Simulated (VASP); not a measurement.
Runs of VASP 6.6.1 on ZnS. The structure is that of space group F-43m (No. 216), or close to it. The cells are those of the table. 

```csv
cell,gap on the mesh (eV),pressure (GPa)
"a = 3.806, b = 3.806, c = 3.787 Å, angles 60.2, 60.2, 59.7°, 2 atoms",2.18,(a)
"a = 3.863, b = 3.863, c = 3.825 Å, angles 60.3, 60.3, 59.3°, 2 atoms",(d),(b)
"a = 3.768, b = 3.768, c = 3.710 Å, angles 60.5, 60.5, 59.0°, 2 atoms",2.33,(c)
"a = 3.768, b = 3.768, c = 3.825 Å, angles 59.5, 59.5, 61.0°, 2 atoms",2.16,3.7
"a = 3.806, b = 3.806, c = 3.825 Å, angles 59.8, 59.8, 60.3°, 2 atoms",2.12,2.1
"a = 3.863, b = 3.863, c = 3.901 Å, angles 59.7, 59.7, 60.7°, 2 atoms",1.88,-1.5
```

Alike in all rows: task electric field gradients; level PBE; potentials or basis VASP PAW PBE potentials, release 64 (Zn, S); no spin polarisation; k mesh 8 × 8 × 8; cutoff (eV) 400; smearing fermi-dirac 0.01 eV.

Fill in the values left out.

(a) 2.9; (b) -0.1; (c) 6.5; (d) 1.99.

Caveats: the cell stands under pressure (at least some runs).

Run times: 6 timed runs behind this (inputs of 2 atoms) took 30 to 39 s of wall time each (median 34 s), on one MPI rank of AMD EPYC 7R32 (Zen 2). Launch command: `mpirun -np 1 vasp_std > vasp.out`. The hosts were shared, so the times are rough.
